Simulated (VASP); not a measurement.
Set up this calculation in VASP 6.6.1, as the native input.

```yaml
Task: single point
Functional: PBE
Potentials_or_basis: VASP PAW PBE potentials, release 64 (Si)
Cutoff: 400 eV
k_mesh: 6 × 6 × 1
Occupations: gaussian, width 0.1 eV
Spin: no spin polarisation
Dipole_correction: yes
Further_INCAR_settings: ALGO = Normal; EDIFF = 1e-06; NBANDS = 11; NELMDL = -8
```

The structure of Si lies in POSCAR:

```
Si
1.0
    3.5258890000      0.0000000000      0.0000000000
   -1.7629450000      3.0535100000      0.0000000000
    0.0000000000      0.0000000000     18.0000000000
Si
2
Direct
    0.3333333300      0.6666666700      0.5000000000
    0.6666666700      0.3333333300      0.5255053300
```

These files were run (other wordings do the same):

INCAR

```
SYSTEM = Si
ALGO = Normal
DIPOL = 0.5 0.5 0.513
EDIFF = 1E-6
ENCUT = 400
GGA = PE
GGA_COMPAT = .False.
IDIPOL = 3
ISIF = 2
ISMEAR = 0
LASPH = .True.
LCHARG = .True.
LDIPOL = .True.
LELF = .True.
LREAL = .False.
LVACPOTAV = .True.
LVHAR = .True.
LWAVE = .False.
NBANDS = 11
NELM = 120
NELMDL = -8
PREC = Accurate
SIGMA = 0.1
```

KPOINTS

```
k-points
0
Gamma
  6 6 1
  0 0 0
```

Potentials or basis: VASP PAW PBE potentials, release 64 (Si).

Command:

```sh
$ cat potpaw_PBE.64/Si/POTCAR > POTCAR
$ mpirun -np 1 vasp_std > vasp.out
```

It gave:

```json
{
 "Largest force": "1.345 eV/Å",
 "Band gap on the k mesh": "zero (filled and empty bands touch)"
}
```

Run time: 15 s on 1 thread of Intel Xeon 8481C (shared host), peak memory 0.23 GiB.
